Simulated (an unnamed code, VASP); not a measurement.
**One calculation of Cd, two programs**

```
Cd
1.0
     0.00000    2.29218    2.12187
     2.29218    0.00000    2.12187
     2.29218    2.29218    0.00000
Cd
1
Direct
  0.00000 0.00000 0.00000
```

Alike in both runs: task single point; functional PBE; k mesh 18 × 18 × 18; occupations gaussian, width 0.15 eV; no spin polarisation.

|  | VASP | unnamed code |
| --- | --- | --- |
| version | VASP 6.6.1 | unnamed code |
| potentials or method | VASP PAW PBE potentials, release 64 (Cd) | scalar-relativistic, plane waves, PAW |
| plane-wave cutoff (eV) | 520 | 420 |
| valence electrons in the cell | 12 | 20 |

```tsv
	VASP	unnamed code	unnamed code less VASP
gap on the k mesh at the Fermi level (eV)	none	none	-
pressure (GPa)	1.5	1.2	-0.26
traceless stress, the component that is largest in VASP (GPa)	1.32	1.32	-0.004
```

A gap of «none» marks a metal or a gap that the smearing closes. VASP's potentials hold 12 valence electrons a cell and the unnamed code's 20, so a difference there can come from the potentials and not from the codes.

How long it took:

- unnamed code: 5.2 s of wall time on 1 thread of an Arm Neoverse V2, started by `dft run input.yaml --threads 1 --pin off --max-ram 2048MiB --backend cpu --events-out ev --progress --plain --runs-dir out`.

Each time is that of a single run on a shared host, so it is rough. A run may also have computed things that aren't shown. The unnamed code was a development build. These times show the scale of the cost.
